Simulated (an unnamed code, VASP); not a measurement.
## One calculation of Ca2P, two programs

```
CELL_PARAMETERS angstrom
4.00261 0.00000 0.00000
0.00000 6.46125 3.47318
0.00000 -6.46125 3.47318
ATOMIC_POSITIONS crystal
Ca 0.00000 0.46613 0.96663
Ca 0.00000 0.55085 0.55085
Ca 0.00000 0.96663 0.46613
Ca 0.50000 0.11570 0.11570
P 0.50000 0.29661 0.60494
P 0.50000 0.60494 0.29661
```

Change from the starting cell: the structure that the rattled cell fell into.

Alike in both runs: task single point; functional PBE; k mesh 4 × 4 × 4; occupations gaussian, width 0.1 eV; no spin polarisation.

|  | VASP | unnamed code |
| --- | --- | --- |
| version | VASP 6.6.1 | unnamed code |
| potentials or method | VASP PAW PBE potentials, release 64 (Ca_sv, P), cutoff 520 eV | scalar-relativistic, plane waves, PAW |
| valence electrons in the cell | 50 | 50 |

```tsv
	VASP	unnamed code	unnamed code less VASP
gap on the k mesh at the Fermi level (eV)	0.14	0.14	+0.002
least direct gap on the mesh (eV)	0.40	0.41	+0.002
pressure (GPa)	0.2	0.1	-0.10
rms of the force components (eV/Å)	0.010	0.007	-0.0027
```

Atom by atom the forces differ by 0.004 eV/Å (rms over components).

Time and hardware:

|  | VASP | unnamed code |
| --- | --- | --- |
| wall time | not given | 2 s |
| run on | 1 core | 4 threads |
| processor | Intel Xeon Platinum 8559C (Emerald Rapids) | Arm Neoverse V2 |
| launch command | `mpirun -np 1 vasp_std > vasp.out` | `dft run input.yaml --threads 4 --pin off --max-ram 8192MiB --backend cpu --events-out ev --progress --plain --runs-dir out` |

Each time is that of a single run on a shared host, so it is rough. A time includes anything else that the run computed. The unnamed code was a development build. These times show the scale of the cost.
